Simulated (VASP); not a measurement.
The system is MgZnTe2.

```
Mg Zn Te
1.0
     2.21888    1.28107    7.30485
    -2.21888    1.28107    7.30485
     0.00000   -2.56214    7.30485
Mg Zn Te
1 1 2
Direct
  0.99952 0.99952 0.99952
  0.49993 0.49993 0.49993
  0.37896 0.37896 0.37896
  0.87159 0.87159 0.87159
```

Base run:

```yaml
Program: VASP 6.6.1
Functional: PBE
Potentials_or_basis: VASP PAW PBE potentials, release 64 (Mg, Zn, Te)
Cutoff: 600 eV
k_mesh: 4 × 4 × 4
Occupations: methfessel-paxton, width 0.2 eV
Spin: no spin polarisation
```

Its results: band gap on the k mesh 1.34 eV; pressure 1.2 GPa; largest force 0.059 eV/Å.

Task: After a change of settings the same cell gave: band gap on the k mesh 1.57 eV; pressure 1.2 GPa; largest force 0.058 eV/Å. Which change was it?
A. functional from PBE to r2SCAN; cutoff from 600 eV to 660 eV; occupations from methfessel-paxton, width 0.2 eV to gaussian, width 0.01 eV
B. k mesh from 4 × 4 × 4, through Γ to 4 × 4 × 4, shifted; occupations from methfessel-paxton, width 0.2 eV to gaussian, width 0.01 eV
C. occupations from methfessel-paxton, width 0.2 eV to fermi-dirac, width 0.001 eV

Result: B.

Caveats: spin-orbit coupling is left out, which moves the levels of the heavy elements; a shifted mesh leaves out Γ, where band edges can lie (at least some runs).

Wall-clock times with 4 atoms in the input: PBE single point (6 runs), 3.4 to 4.1 min each; r2SCAN single point, 20 min. They ran on one MPI rank of Intel Xeon 8259CL. Launch command: `mpirun -np 1 vasp_std > vasp.out`. Each time covers all that its run computed. The hosts were shared, so the times are rough.
